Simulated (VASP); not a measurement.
# AgOsC4N4: single point with PBE

AgOsC4N4:

```xyz
10
Lattice="6.1359 0.0000 0.0000 0.0000 6.1359 0.0000 0.0000 0.0000 6.1359" Properties=species:S:1:pos:R:3 pbc="T T T"
Ag    3.0680    3.0680    3.0680
Os    0.0000    0.0000    0.0000
C     1.1171    1.1171    1.1171
C     1.1171    5.0188    5.0188
C     5.0188    1.1171    5.0188
C     5.0188    5.0188    1.1171
N     1.7976    1.7976    1.7976
N     1.7976    4.3383    4.3383
N     4.3383    1.7976    4.3383
N     4.3383    4.3383    1.7976
```

| Quantity | Value |
| --- | --- |
| Program | VASP 6.6.1 |
| Task | single point |
| Functional | PBE |
| Potentials or basis | VASP PAW PBE potentials, release 64 (Ag, Os, C, N) |
| Cutoff | 520 eV |
| k mesh | 4 × 4 × 4 |
| Occupations | gaussian, width 0.1 eV |
| Spin | collinear spin |
| Starting moments | [0.0, 1.0, 0.0, 0.0, 0.0, 0.0, 0.0, 0.0, 0.0, 0.0] μB |
| Dipole correction | no |
| Further INCAR settings | ALGO = Normal; EDIFF = 1e-06; NBANDS = 42 |

* Pressure: 0.7 GPa
* Largest force: 0.320 eV/Å
* Band gap on the k mesh: zero (filled and empty bands overlap)
* Net moment: 0.99 μB per cell
* Site moments: Ag +0.00; Os +0.46; C +0.00; N +0.05 μB
* Valence electrons inside the program's atomic spheres: Ag 9.75; Os 7.71; C 2.62; N 3.82

Forces in eV/Å, atoms in the order of the input:
```
Ag   0.000  0.000  0.000
Os   0.000  0.000  0.000
C   -0.097 -0.097 -0.097
C   -0.097  0.097  0.097
C    0.097 -0.097  0.097
C    0.097  0.097 -0.097
N    0.185  0.185  0.185
N    0.185 -0.185 -0.185
N   -0.185  0.185 -0.185
N   -0.185 -0.185  0.185
```

Levels at points of the mesh, in eV from the Fermi level:
Spin up:
```tsv
k point	band 26	band 27	band 28	band 29	band 30	band 31
(0.00, 0.00, 0.00)	-1.48	-1.48	-0.20	-0.20	-0.20	4.46
(0.50, 0.00, 0.00)	-1.76	-1.25	0.02	0.15	0.15	4.18
(0.50, 0.50, 0.00)	-1.74	-1.25	0.06	0.14	0.14	4.22
(0.50, 0.50, 0.50)	-1.41	-1.41	-0.06	-0.06	-0.06	4.47
```
Spin down:
| k point | band 23 | band 24 | band 25 | band 26 | band 27 | band 28 | band 29 | band 30 | band 31 | band 32 |
| --- | --- | --- | --- | --- | --- | --- | --- | --- | --- | --- |
| (0.00, 0.00, 0.00) | -1.62 | -1.62 | -1.62 | -1.35 | -1.35 | 0.11 | 0.11 | 0.11 | 4.49 | 4.67 |
| (0.50, 0.00, 0.00) | -2.19 | -1.74 | -1.74 | -1.59 | -1.17 | 0.33 | 0.44 | 0.44 | 4.27 | 4.27 |
| (0.50, 0.50, 0.00) | -2.13 | -1.70 | -1.70 | -1.57 | -1.17 | 0.38 | 0.44 | 0.44 | 4.30 | 4.30 |
| (0.50, 0.50, 0.50) | -1.58 | -1.58 | -1.58 | -1.28 | -1.28 | 0.26 | 0.26 | 0.26 | 4.57 | 4.57 |

It took 120 s on 1 thread of Intel(R) Xeon(R) 6975P-C (Granite Rapids) (shared host), peak memory 0.5 GiB.

Caveat: spin-orbit coupling is left out, which moves the levels of the heavy elements.
